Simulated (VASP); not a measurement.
# NbTe (P6/mmm) in VASP: relaxation of cell and atoms with PBE

Aim: the relaxation of cell and atoms of NbTe with PBE.

Program: VASP 6.6.1. These are calculated values, not measurements. Logs are shortened: lines on timing, memory, paths and dates and some standing lists are left out, and cuts for length are marked.

## 1. The cell of the first run

It takes space group P6/mmm (No. 191, hexagonal). Conventional cell: a = 3.157 Å, b = 3.157 Å, c = 5.512 Å, α = 90.00°, β = 90.00°, γ = 120.00°. Within 3.6 Å of Nb (site symmetry 6/mmm) lie 2 Te at 2.76 Å and 6 Nb at 3.16 Å. Te (site symmetry 6/mmm) has 2 Nb at 2.76 Å and 6 Te at 3.16 Å within 3.6 Å.

The cell was generated, and may not be a known phase.

## 2. Relaxation of cell and atoms, PBE

File INCAR:

```
SYSTEM = NbTe
PREC = Accurate
ENCUT = 500
EDIFF = 1E-7
ISMEAR = 0
SIGMA = 0.1
LREAL = .False.
LASPH = .True.
NELM = 120
ALGO = Normal
ISIF = 3
LWAVE = .False.
LCHARG = .False.
GGA = PE
IBRION = 2
NSW = 100
EDIFFG = -0.01
GGA_COMPAT = .False.
NELMIN = 4
```

File KPOINTS:

```
Automatic mesh
0
Gamma
  24 24 10
  0 0 0
```

File POSCAR:

```
NbTe
1.0
    3.1565211621      0.0000000000      0.0000000000
   -1.5782605811      2.7336275140      0.0000000000
    0.0000000000      0.0000000000      5.5121783765
Nb Te
1 1
Direct
    0.0000000000      0.0000000000      0.5000000000
    0.0000000000      0.0000000000      0.0000000000
```

Potentials or basis: VASP PAW PBE potentials, release 64 (Nb_sv, Te).

On the command line:

```
cat potpaw_PBE.64/Nb_sv/POTCAR potpaw_PBE.64/Te/POTCAR > POTCAR
mpirun -np 1 vasp_std > vasp.out
```

OUTCAR:

```text
SYSTEM = NbTe
   PREC = Accurate
   ENCUT = 500
   EDIFF = 1E-7
   ISMEAR = 0
   LREAL = .False.
   LASPH = .True.
   NELM = 120
   ISIF = 3
   GGA = PE
   IBRION = 2
   NSW = 100
   EDIFFG = -0.01
   NELMIN = 4

 ion  position               nearest neighbor table
   1  0.000  0.000  0.500-   2 2.76   2 2.76
   2  0.000  0.000  0.000-   1 2.76   1 2.76

  LATTYP: Found a hexagonal cell.
 ALAT       =     3.1565211621
 C/A-ratio  =     1.7462827250

  Lattice vectors:

 A1 = (   3.1565211621,   0.0000000000,   0.0000000000)
 A2 = (  -1.5782605811,   2.7336275140,   0.0000000000)
 A3 = (   0.0000000000,   0.0000000000,   5.5121783765)

Analysis of symmetry for initial positions (statically):
=====================================================================
 Subroutine PRICEL returns:
 Original cell was already a primitive cell.

 Routine SETGRP: Setting up the symmetry group for a
 hexagonal supercell.

 Subroutine GETGRP returns: Found 24 space group operations
 (whereof 24 operations were pure point group operations)
 out of a pool of 24 trial point group operations.

The static configuration has the point symmetry D_6h.

Analysis of symmetry for dynamics (positions and initial velocities):
=====================================================================
 Subroutine PRICEL returns:
 Original cell was already a primitive cell.

 Routine SETGRP: Setting up the symmetry group for a
 hexagonal supercell.

 Subroutine GETGRP returns: Found 24 space group operations
 (whereof 24 operations were pure point group operations)
 out of a pool of 24 trial point group operations.

The dynamic configuration has the point symmetry D_6h.

 Subroutine INISYM returns: Found 24 space group operations
 (whereof 24 operations are pure point group operations),
 and found     1 'primitive' translations

----------------------------------------------------------------------------------------

                                     Primitive cell

  volume of cell :      47.5632

  direct lattice vectors                    reciprocal lattice vectors
     3.156521162  0.000000000  0.000000000     0.316804466  0.182907144  0.000000000
    -1.578260581  2.733627514  0.000000000     0.000000000  0.365814287  0.000000000
     0.000000000  0.000000000  5.512178376     0.000000000  0.000000000  0.181416480

  length of vectors
     3.156521162  3.156521162  5.512178376     0.365814287  0.365814287  0.181416480

  position of ions in fractional coordinates (direct lattice)
     0.000000000  0.000000000  0.500000000
     0.000000000  0.000000000  0.000000000

  ion indices of the primitive-cell ions
   primitive index   ion index
                 1           1
                 2           2

----------------------------------------------------------------------------------------

 KPOINTS: Automatic mesh

Automatic generation of k-mesh.
 Grid dimensions read from file:
 generate k-points for:   24   24   10

 Generating k-lattice:

  Cartesian coordinates                     Fractional coordinates (reciprocal lattice)
     0.013200186  0.007621131  0.000000000     0.041666667  0.000000000  0.000000000
     0.000000000  0.015242262  0.000000000     0.000000000  0.041666667  0.000000000
     0.000000000  0.000000000  0.018141648     0.000000000  0.000000000  0.100000000

  Length of vectors
     0.015242262  0.015242262  0.018141648

  Shift w.r.t. Gamma in fractional coordinates (k-lattice)
     0.000000000  0.000000000  0.000000000

 Subroutine IBZKPT returns following result:
 ===========================================

 Found    366 irreducible k-points:

 Following reciprocal coordinates:
            Coordinates               Weight
  0.000000  0.000000  0.000000      1.000000
  0.041667 -0.000000  0.000000      6.000000
  0.083333 -0.000000  0.000000      6.000000
  0.125000 -0.000000  0.000000      6.000000
  0.166667 -0.000000  0.000000      6.000000
  0.208333  0.000000  0.000000      6.000000
[... 16 lines left out ...]
  0.416667  0.041667  0.000000     12.000000
  0.458333  0.041667  0.000000     12.000000
 [... further k-points ...]
   k-points           NKPTS =    366   k-points in BZ     NKDIM =    366   number of bands    NBANDS=     13
   number of dos      NEDOS =    301   number of ions     NIONS =      2
   total plane-waves  NPLWV =  23040
   dimension x,y,z NGX =    24 NGY =   24 NGZ =   40
   dimension x,y,z NGXF=    48 NGYF=   48 NGZF=   80
   ions per type =               1   1
   NGX,Y,Z   is equivalent  to a cutoff of  12.64, 12.64, 12.06 a.u.
   NGXF,Y,Z  is equivalent  to a cutoff of  25.28, 25.28, 24.13 a.u.
 SYSTEM =  NbTe
   PREC   = accura    normal or accurate (medium, high low for compatibility)
   ISTART =      0    job   : 0-new  1-cont  2-samecut
   ICHARG =      2    charge: 1-file 2-atom 10-const
   ISPIN  =      1    spin polarized calculation?
   LNONCOLLINEAR =      F non collinear calculations
   LSORBIT =      F    spin-orbit coupling
   LASPH  =      T    aspherical Exc in radial PAW
   ENCUT  =  500.0 eV  36.75 Ry    6.06 a.u.   5.76  5.76 10.05*2*pi/ulx,y,z
   NELM   =    120;   NELMIN=  4; NELMDL= -5     # of ELM steps
   EDIFF  = 0.1E-06   stopping-criterion for ELM
   LREAL  =      F    real-space projection
   EDIFFG = -.1E-01   stopping-criterion for IOM
   NSW    =    100    number of steps for IOM
   IBRION =      2    ionic relax: 0-MD 1-quasi-New 2-CG
   NFREE  =      1    steps in history (QN), initial steepest desc. (CG)
   ISIF   =      3    stress and relaxation
   ISYM   =      2    0-nonsym 1-usesym 2-fastsym
   POTIM  = 0.5000    time-step for ionic-motion
   TEBEG  =    0.0;   TEEND  =   0.0 temperature during run
   PSTRESS=    0.0 pullay stress
   NELECT =      19.0000    total number of electrons
   NUPDOWN=      -1.0000    fix difference up-down
   EMIN   =  10.00;   EMAX   =-10.00  energy-range for DOS
   EFERMI =   0.00;   METHOD = LEGACY
   ISMEAR =     0;   SIGMA  =   0.10  broadening in eV -4-tet -1-fermi 0-gaus
   EFERMI_NEDOS =   21; number of points for ismear=-14 and -15
   IALGO  =     38    algorithm
   IMIX   =      4    mixing-type and parameters
     AMIX     =   0.40;   BMIX     =  1.00
     AMIX_MAG =   1.60;   BMIX_MAG =  1.00
  volume/ion in A,a.u.               =      23.78       160.49
  Fermi-wavevector in a.u.,A,eV,Ry     =   1.205690  2.278423 19.778625  1.453688
  Thomas-Fermi vector in A             =   2.341379
   LORBIT       =      0    0 simple, 1 ext, 2 COOP (PROOUT), +10 PAW based schemes
   GGA     = PE    functional components
   LHFCALC =     F    Hartree Fock is set to
   AEXX    =    0.0000 exact exchange contribution
   IVDW    =     0    specifies the selected vdW correction
   LEPSILON=     F    determine dielectric tensor
   LRPA    =     F    only Hartree local field effects (RPA)
 conjugate gradient relaxation of ions
 non-spin polarized calculation
 Gauss-broadening in eV      SIGMA  =   0.10
  energy-cutoff  :      500.00
  volume of cell :       47.56
 maximum number of plane-waves:      1232
 NGX is ok and might be reduce to    24

--------------------------------------- Ionic step        1  -------------------------------------------

 number of electron      18.9999998 magnetization

 Free energy of the ion-electron system (eV)
  ---------------------------------------------------
  ext. energy  EPLUGINS =         0.00000000
  ---------------------------------------------------
  free energy    TOTEN  =       -11.85828132 eV

  energy without entropy =      -11.84593942  energy(sigma->0) =      -11.85211037

------------------------ aborting loop because EDIFF is reached ----------------------------------------

  FORCE on cell =-STRESS in cart. coord.  units (eV):
  Direction    XX          YY          ZZ          XY          YZ          ZX
  --------------------------------------------------------------------------------------
  -------------------------------------------------------------------------------------
  Total       -0.0437743     -0.0437743     -0.0327710      0.0000000      0.0000000     -0.0000000
  in kB       -1.4745481     -1.4745481     -1.1038987      0.0000000      0.0000000     -0.0000000
  external PRESSURE =      -1.3509983 kB  Pullay stress =       0.0000000 kB
[... 129 lines left out ...]
  energy  without entropy=      -11.8459800595  energy(sigma->0) =      -11.85214670

--------------------------------------- Ionic step        5  -------------------------------------------

 number of electron      18.9999998 magnetization

 Free energy of the ion-electron system (eV)
  ---------------------------------------------------
  ext. energy  EPLUGINS =         0.00000000
  ---------------------------------------------------
  free energy    TOTEN  =       -11.85831314 eV

  energy without entropy =      -11.84597935  energy(sigma->0) =      -11.85214624

 E-fermi :   9.3774     XC(G=0): -10.9399

 val. band max:        9.3752036480   @ k =   0.1667   0.0417   0.0000
 cond. band min:       9.3792219290   @ k =   0.1250  -0.0000   0.1000
 fundamental gap:      0.0040182810
 Fermi energy:         9.3773658581

 k-point     1 :       0.0000    0.0000    0.0000
  band No.  band energies     occupation
      1     -45.7597      2.00000
      2     -22.0025      2.00000
      3     -21.4367      2.00000
      4     -21.4367      2.00000
      5      -4.9085      2.00000
      6       4.4210      2.00000
      7       5.7317      2.00000
      8       9.7590      0.00000
      9       9.7590      0.00000
     10       9.8749      0.00000
     11      11.3190      0.00000
     12      11.3190      0.00000
     13      13.0876      0.00000
[... 353 lines left out ...]
 k-point    24 :       0.4583    0.0417    0.0000
  band No.  band energies     occupation
      1     -45.6973      2.00000
      2     -21.9481      2.00000
      3     -21.9261      2.00000
      4     -21.5650      2.00000
      5      -1.6479      2.00000
      6       2.9641      2.00000
      7       7.0908      2.00000
      8       7.2004      2.00000
      9       7.5964      2.00000
     10       9.8224      0.00000
     11      10.5228      0.00000
     12      11.0427      0.00000
     13      11.9062      0.00000

 [... further k-points ...]
[... 5 lines left out ...]
  --------------------------------------------------------------------------------------
  -------------------------------------------------------------------------------------
  Total       -0.0090489     -0.0090489      0.0193225      0.0000000      0.0000000     -0.0000000
  in kB       -0.3052380     -0.3052380      0.6517838      0.0000000      0.0000000     -0.0000000
  external PRESSURE =       0.0137692 kB  Pullay stress =       0.0000000 kB
[... 17 lines left out ...]
  FREE ENERGIE OF THE ION-ELECTRON SYSTEM (eV)
  ---------------------------------------------------
  free  energy   TOTEN  =       -11.8583131408 eV

  energy  without entropy=      -11.8459793452  energy(sigma->0) =      -11.85214624

 reached required accuracy - stopping structural energy minimisation
```

It took 14 min on 1 thread of AMD EPYC 9755, shared host; peak memory 0.33 GiB.

What came out:

- Free energy: -11.8583 eV
- Relaxed volume: 23.75 Å³/atom
- Relaxed cell: a = 3.155 Å, b = 3.155 Å, c = 5.510 Å, α = 90.00°, β = 90.00°, γ = 120.00°
- Space group after relaxing (to 0.1 Å): P6/mmm (No. 191)
- Energy gained by relaxing: 0.0 meV/atom
- Ionic steps: 5
- Pressure after relaxing: 0.0 GPa
- Band gap on the k mesh: zero (an odd number of electrons rules out a gap without spin polarisation)

Stress tensor (GPa, compression positive):
```
-0.03  0.00  0.00
 0.00 -0.03  0.00
 0.00  0.00  0.07
```

Final structure:
```cif
data_structure
_symmetry_space_group_name_H-M 'P 1'
_symmetry_Int_Tables_number 1
_cell_length_a 3.1549
_cell_length_b 3.1549
_cell_length_c 5.5101
_cell_angle_alpha 90.000
_cell_angle_beta 90.000
_cell_angle_gamma 120.000
_cell_volume 47.50
loop_
_atom_site_label
_atom_site_type_symbol
_atom_site_fract_x
_atom_site_fract_y
_atom_site_fract_z
_atom_site_occupancy
Nb1 Nb 0.00000 0.00000 0.50000 1
Te1 Te 0.00000 0.00000 0.00000 1
```

Caveat: spin-orbit coupling is left out, which moves the levels of the heavy elements; an odd number of electrons without spin polarisation forces a metal; a magnetic or distorted state may lie lower.
